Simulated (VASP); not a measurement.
# CdSe (R3m) in VASP: a series of runs, part 2 of 2

VASP 6.6.1.

**3. Single point, PBEsol (shortest bond scaled by 0.7)**

Contents of INCAR:

```
SYSTEM = CdSe
ALGO = Normal ; EDIFF = 1E-6
ENCUT = 500 ; GGA = PS
GGA_COMPAT = .FALSE. ; ISIF = 2
ISMEAR = -1 ; LASPH = .TRUE.
LCHARG = .TRUE. ; LELF = .TRUE.
LREAL = .FALSE. ; LVHAR = .TRUE.
LWAVE = .FALSE. ; NBANDS = 16
NELM = 120 ; PREC = Accurate
SIGMA = 0.03
```

Contents of KPOINTS:

```
k-points
0
G
  7 7 7
  0 0 0
```

Contents of POSCAR:

```
CdSe
1.0
    0.0000000000      3.0702711986      3.0702711986
    3.0702711986      0.0000000000      3.0702711986
    3.0702711986      3.0702711986      0.0000000000
Cd Se
1 1
Direct
   -0.1125000000      0.0375000000      0.0375000000
    0.3625000000      0.2125000000      0.2125000000
```

Potentials or basis: VASP PAW PBE potentials, release 64 (Cd, Se).

Started as:

```
$ cat potpaw_PBE.64/Cd/POTCAR potpaw_PBE.64/Se/POTCAR > POTCAR
$ mpirun -np 1 vasp_std > vasp.out
```

OUTCAR:

```text
SYSTEM = CdSe
   EDIFF = 1E-6
   ENCUT = 500
   GGA = PS
   ISIF = 2
   ISMEAR = -1
   LASPH = .TRUE.
   LREAL = .FALSE.
   NELM = 120
   PREC = Accurate

 ion  position               nearest neighbor table
   1  0.888  0.038  0.038-   2 1.86   2 3.02   2 3.02   2 3.02
   2  0.362  0.212  0.212-   1 1.86   1 3.02   1 3.02   1 3.02

  LATTYP: Found a face centered cubic cell.
 ALAT       =     6.1405423972

  Lattice vectors:

 A1 = (   0.0000000000,   3.0702711986,   3.0702711986)
[... 641 lines left out ...]
------------------------ aborting loop because EDIFF is reached ----------------------------------------

  FORCE on cell =-STRESS in cart. coord.  units (eV):
  Direction    XX          YY          ZZ          XY          YZ          ZX
  --------------------------------------------------------------------------------------
  -------------------------------------------------------------------------------------
  Total       11.8544693     11.8544693     11.8544693    -13.2873291     13.2873291    -13.2873291
  in kB      328.1198382    328.1198382    328.1198382   -367.7799606    367.7799606   -367.7799606
  external PRESSURE =     328.1198382 kB  Pullay stress =       0.0000000 kB

 VOLUME and BASIS-vectors are now :
 -----------------------------------------------------------------------------
  energy-cutoff  :      500.00
  volume of cell :       57.88
      direct lattice vectors                 reciprocal lattice vectors
     0.000000000  3.070271199  3.070271199    -0.162852063  0.162852063  0.162852063
     3.070271199  0.000000000  3.070271199     0.162852063 -0.162852063  0.162852063
     3.070271199  3.070271199  0.000000000     0.162852063  0.162852063 -0.162852063

 POSITION                                       TOTAL-FORCE (eV/Angst)
 -----------------------------------------------------------------------------------
      0.23027      2.84000      2.84000       -12.929608     12.929608     12.929608
      1.30487      1.76541      1.76541        12.929608    -12.929608    -12.929608
 -----------------------------------------------------------------------------------
    total drift:                               -0.000354      0.000354      0.000354

  FREE ENERGIE OF THE ION-ELECTRON SYSTEM (eV)
  ---------------------------------------------------
  free  energy   TOTEN  =        -1.1043941814 eV

  energy  without entropy=       -1.1043932525  energy(sigma->0) =       -1.10439372
```

OSZICAR:

```text
N       E                     dE             d eps       ncg     rms          rms(c)
DAV:   1     0.104966939590E+03    0.10497E+03   -0.80328E+03  1408   0.960E+02
DAV:   2     0.188267771613E+01   -0.10308E+03   -0.98164E+02  1704   0.246E+02
DAV:   3    -0.190883030998E+01   -0.37915E+01   -0.37840E+01  1664   0.480E+01
DAV:   4    -0.192405117371E+01   -0.15221E-01   -0.15220E-01  1744   0.315E+00
DAV:   5    -0.192414149549E+01   -0.90322E-04   -0.90321E-04  1736   0.220E-01    0.170E+01
DAV:   6    -0.117029886435E+01    0.75384E+00   -0.11108E+00  1856   0.160E+01    0.104E+01
DAV:   7    -0.111296391350E+01    0.57335E-01   -0.49361E-01  1752   0.532E+00    0.295E+00
DAV:   8    -0.110492354496E+01    0.80404E-02   -0.76057E-02  1576   0.348E+00    0.577E-01
DAV:   9    -0.110433897642E+01    0.58457E-03   -0.52337E-03  1784   0.106E+00    0.104E-01
DAV:  10    -0.110436646979E+01   -0.27493E-04   -0.31714E-04  1728   0.182E-01    0.659E-02
DAV:  11    -0.110439638150E+01   -0.29912E-04   -0.88035E-05  1728   0.935E-02    0.130E-02
DAV:  12    -0.110439336707E+01    0.30144E-05   -0.17089E-05  1696   0.591E-02    0.845E-03
DAV:  13    -0.110439418142E+01   -0.81434E-06   -0.23982E-06  1720   0.157E-02
   1 F= -.11043942E+01 E0= -.11043937E+01  d E =-.928876E-06
```

It took 34 s on 1 thread of AMD EPYC 7R13 (Zen 3), shared host; peak memory 0.17 GiB.

What came out:

| Quantity | Value |
| --- | --- |
| Free energy | -1.1044 eV |
| Pressure | 32.8 GPa |
| Largest force | 22.395 eV/Å |
| Band gap on the k mesh | 0.56 eV |

Forces on the atoms (eV/Å):
```
Cd  -12.930  12.930  12.930
Se   12.930 -12.930 -12.930
```

Stress tensor (GPa, compression positive):
```
 32.81 -36.78 -36.78
-36.78  32.81  36.78
-36.78  36.78  32.81
```

Caveat: the cell differs from its parent crystal (shortest bond scaled by 0.7); the cell stands under pressure; semilocal functionals underestimate gaps, and a narrow one can read as zero; the PAW data sets were made with another functional, which shifts forces and pressure a little.

**4. Single point, PBEsol (shortest bond scaled by 0.64)**

Contents of INCAR:

```
SYSTEM = CdSe
PREC = Accurate
ENCUT = 500
EDIFF = 1E-6
ISMEAR = -1
SIGMA = 0.03
LREAL = .FALSE.
LASPH = .TRUE.
NELM = 120
ALGO = Normal
ISIF = 2
LWAVE = .FALSE.
LCHARG = .FALSE.
GGA = PS
NBANDS = 16
GGA_COMPAT = .FALSE.
```

Contents of KPOINTS:

```
Automatic mesh
0
G
  7 7 7
  0 0 0
```

Contents of POSCAR:

```
CdSe
1.0
    0.0000000000      3.0702711986      3.0702711986
    3.0702711986      0.0000000000      3.0702711986
    3.0702711986      3.0702711986      0.0000000000
Cd Se
1 1
Direct
   -0.1350000000      0.0450000000      0.0450000000
    0.3850000000      0.2050000000      0.2050000000
```

Started as:

```
$ cat potpaw_PBE.64/Cd/POTCAR potpaw_PBE.64/Se/POTCAR > POTCAR
$ mpirun -np 1 vasp_std > vasp.out
```

Wall time 31 s (1 thread of AMD EPYC 7R13 (Zen 3), shared host); peak memory 0.17 GiB.

The run converged. Its results:

```yaml
Free_energy: 3.8027 eV
Pressure: 59.1 GPa
Largest_force: 40.695 eV/Å
Band_gap_on_the_k_mesh: 0.67 eV
```

Forces on the atoms (eV/Å):
```
Cd  -23.495  23.495  23.495
Se   23.495 -23.495 -23.495
```

Stress tensor (GPa, compression positive):
```
 59.05 -62.39 -62.39
-62.39  59.05  62.39
-62.39  62.39  59.05
```

Levels at points of the mesh, in eV from the valence-band top:
```csv
k point,band 6,band 7,band 8,band 9,band 10,band 11,band 12,band 13
"(0.00, 0.00, 0.00)",-9.15,-0.86,0.00,0.00,0.67,5.73,5.73,7.76
```

Caveat: the cell differs from its parent crystal (shortest bond scaled by 0.64); atoms lie so close that the PAW spheres overlap strongly, which falsifies energies and pressures; the cell stands under pressure; semilocal functionals underestimate gaps, and a narrow one can read as zero; the PAW data sets were made with another functional, which shifts forces and pressure a little.

**5. The runs side by side**

| cell | gap on the mesh (eV) | pressure (GPa) | largest force (eV/Å) |
| --- | --- | --- | --- |
| as given, shortest bond scaled by 0.82 | 0.44 | 6.8 | 6.03 |
| as given, shortest bond scaled by 0.7 | 0.56 | 32.8 | 22.39 |
| as given, shortest bond scaled by 0.64 | 0.67 | 59.1 | 40.70 |

Alike in all rows: task single point; level PBEsol; potentials or basis VASP PAW PBE potentials, release 64 (Cd, Se); no spin polarisation; k mesh 7 × 7 × 7; cutoff (eV) 500; smearing fermi-dirac 0.03 eV.

Caveats: the cell stands under pressure; semilocal functionals underestimate gaps, and a narrow one can read as zero; the PAW data sets were made with another functional, which shifts forces and pressure a little; atoms lie so close that the PAW spheres overlap strongly, which falsifies energies and pressures (at least some runs).

Total energies depend on the potentials used, so only differences within one code and one set of settings carry meaning.
